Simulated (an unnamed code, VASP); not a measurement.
## Ba3AlN3 in VASP and in the unnamed code

INCAR

```
PREC     = Accurate       # precision mode
ENCUT    = 520            # plane-wave cutoff, eV
EDIFF    = 1E-6           # SCF threshold, eV
ISMEAR   = 0              # smearing method
SIGMA    = 0.1            # smearing width, eV
LREAL    = False          # projectors in reciprocal space
LASPH    = True           # aspherical terms in the spheres
NELM     = 150            # most SCF steps
ALGO     = Normal         # electronic algorithm
ISIF     = 2              # what is computed and relaxed
LWAVE    = False          # write WAVECAR
LCHARG   = False          # write CHGCAR
ISPIN    = 2              # spin polarisation
MAGMOM   = 0 0 0 0 1 1 1  # initial moments
LORBIT   = 11             # projections on sites
GGA      = PE             # functional
NBANDS   = 37             # bands
```

Contents of KPOINTS:

```
regular mesh
0
Gamma
  4 4 4
```

Contents of POSCAR:

```
Ba3AlN3
1.0
    5.4832989200      0.0000000000      0.0000000000
    0.0000000000      5.4832989200      0.0000000000
    0.0000000000      0.0000000000      5.4832989200
Ba Al N
3 1 3
Direct
    0.5000000000      0.0000000000      0.0000000000
    0.0000000000      0.5000000000      0.0000000000
    0.0000000000      0.0000000000      0.5000000000
    0.0000000000      0.0000000000      0.0000000000
    0.5000000000      0.0000000000      0.5000000000
    0.5000000000      0.5000000000      0.0000000000
    0.0000000000      0.5000000000      0.5000000000
```

Input for the unnamed code:

```yaml
crystal:
  lattice:
    - [5.48329892, 0.0, 0.0]
    - [0.0, 5.48329892, 0.0]
    - [0.0, 0.0, 5.48329892]
  atoms:
    - { symbol: Ba, position: [0.5, 0.0, 0.0] }
    - { symbol: Ba, position: [0.0, 0.5, 0.0] }
    - { symbol: Ba, position: [0.0, 0.0, 0.5] }
    - { symbol: Al, position: [0.0, 0.0, 0.0] }
    - { symbol: "N", position: [0.5, 0.0, 0.5], spin: 1.0 }
    - { symbol: "N", position: [0.5, 0.5, 0.0], spin: 1.0 }
    - { symbol: "N", position: [0.0, 0.5, 0.5], spin: 1.0 }
basis:
  ecutwfc: 420
kpoints:
  mp_grid: { grid: [4, 4, 4] }
hamiltonian:
  xc: pbe
scf:
  occupations: { method: gaussian, width: 0.1 }
  lower_state_search: "off"
output:
  forces: true
  stress: true
  eigenvalues: true
  populations: true
magnetization:
  spin_polarized: true
```

Change from the starting cell: species swapped into the Ca3AsCl3 type (Pm-3m, No. 221).

Alike in both runs: task single point; functional PBE; k mesh 4 × 4 × 4; occupations gaussian, width 0.1 eV; collinear spin.

|  | VASP | unnamed code |
| --- | --- | --- |
| version | VASP 6.6.1 | unnamed code |
| potentials or method | VASP PAW PBE potentials, release 64 (Ba_sv, Al, N) | scalar-relativistic, plane waves, PAW |
| plane-wave cutoff (eV) | 520 | 420 |
| valence electrons in the cell | 48 | 48 |

```tsv
	VASP	unnamed code	unnamed code less VASP
gap on the k mesh at the Fermi level (eV)	none	none	-
pressure (GPa)	13.6	11.8	-1.77
net moment per atom (μB)	0.57	0.56	-0.010
size of the moment on the site where the two differ most (μB)	0.88	1.21	+0.330
```

Site moments also hang on the region over which each program counts them. A gap of «none» marks a metal or a gap that the smearing closes.

Spin-orbit coupling is off throughout.

Run times:

|  | VASP | unnamed code |
| --- | --- | --- |
| wall time | not given | 15 s |
| run on | 1 core | 1 thread |
| processor | AMD EPYC 9R45 (Zen 5) | Arm Neoverse V1 |
| launch command | `mpirun -np 1 vasp_std > vasp.out` | `dft run input.yaml --threads 1 --pin off --max-ram 2048MiB --backend cpu --events-out ev --progress --plain --runs-dir out` |

Each run was timed once on a host shared with other jobs, which can slow it. A time includes anything else that the run computed. The unnamed code was a development build. These times show the scale of the cost.
